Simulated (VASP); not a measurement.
# SbPd: single point with PBE+U

Crystal: SbPd.

```
Sb Pd
1.0
     0.00000    2.77293    2.77293
     2.77293    0.00000    2.77293
     2.77293    2.77293    0.00000
Sb Pd
1 1
Direct
  0.00000 0.00000 0.00000
  0.25000 0.25000 0.25000
```

```
Program                 : VASP 6.6.1
Task                    : single point
Functional              : PBE
Potentials or basis     : VASP PAW PBE potentials, release 64 (Sb, Pd)
Cutoff                  : 520 eV
k mesh                  : 7 × 7 × 7
Occupations             : fermi-dirac, width 0.1 eV
Spin                    : non-collinear spin, typed start, spin-orbit coupling
Starting moments        : [[0.0, 0.0, 0.0], [0.707, 0.707, 0.0]] μB
Hubbard terms           : Pd d U = 2.35 eV
Dipole correction       : no
k mesh for the DOS      : 11 × 11 × 11
Occupations for the DOS : tetrahedron
Further INCAR settings  : ALGO = Normal; EDIFF = 1e-06; NBANDS = 27
```

* Net moment: 0.00 μB per cell
* Valence electrons inside the program's atomic spheres: Sb 2.56; Pd 10.24

Moments on the atoms (μB; x, y, z):
```
Sb  0.00 0.00 0.00
Pd  0.00 0.00 0.00
```

It took 35 min on 1 thread of Intel(R) Xeon(R) Platinum 8259CL CPU @ 2.50GHz (Skylake/Cascade Lake), on a shared host, peak memory 1.2 GiB.

Caveat: the U is typed as a test and isn't derived for this compound. The state reached can hang on the start; a lower one may exist.
